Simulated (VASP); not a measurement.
Here is a VASP 6.6.1 calculation.

Contents of INCAR:

```
PREC = Accurate ; ENCUT = 600
EDIFF = 1E-6 ; ISMEAR = 0
SIGMA = 0.1 ; LREAL = False
LASPH = True ; NELM = 80
ALGO = Fast ; ISIF = 3
LWAVE = False ; LCHARG = False
IBRION = 2 ; NSW = 80
EDIFFG = -0.01
```

The input KPOINTS:

```
regular mesh
0
Gamma
  12 12 12
```

Contents of POSCAR:

```
PbO2
1.0
   -2.0880482341      2.0880482341      5.3815668229
    2.0880482341     -2.0880482341      5.3815668229
    2.0880482341      2.0880482341     -5.3815668229
Pb O
2 4
Direct
    0.0000000000      0.0000000000      0.0000000000
    0.7500000000      0.2500000000      0.5000000000
    0.7990858313      0.7990858313      0.0000000000
    0.2009141687      0.2009141687      0.0000000000
    0.9509141687      0.4509141687      0.5000000000
    0.5490858313      0.0490858313      0.5000000000
```

Potentials or basis: VASP PAW LDA potentials, release 64 (Pb_d, O).

Run with:

```sh
$ cat potpaw_LDA.64/Pb_d/POTCAR potpaw_LDA.64/O/POTCAR > POTCAR
$ mpirun -np 1 vasp_std > vasp.out
```

Estimate the band gap on the k mesh.

zero (bands 26 and 27 overlap by 0.10 eV).

What does it give for the relaxed volume?

15.70 Å³/atom.

Predict the space group after relaxing (to 0.1 Å).

I4_1/amd (No. 141).

Estimate the relaxed cell.

a = 6.147 Å, b = 6.147 Å, c = 6.147 Å, α = 140.24°, β = 140.24°, γ = 57.48°.

Step by step:
| step | energy change (eV) | largest force (eV/Å) | pressure (GPa) | volume (Å³) |
| --- | --- | --- | --- | --- |
| 1 | 0.0000 | 0.0423 | 0.48 | 93.85 |
| 2 | 0.0001 | 0.0242 | -0.59 | 94.50 |
| 3 | -0.0006 | 0.0086 | -0.02 | 94.17 |

Caveat: semilocal functionals underestimate gaps, and a narrow one can read as zero; spin-orbit coupling is left out, which moves the levels of the heavy elements.

Cost: the LDA cell relaxation behind this (6 atoms in its input) took 88 min of wall time on one MPI rank of virtual AMD Turin. The host was shared with other jobs.
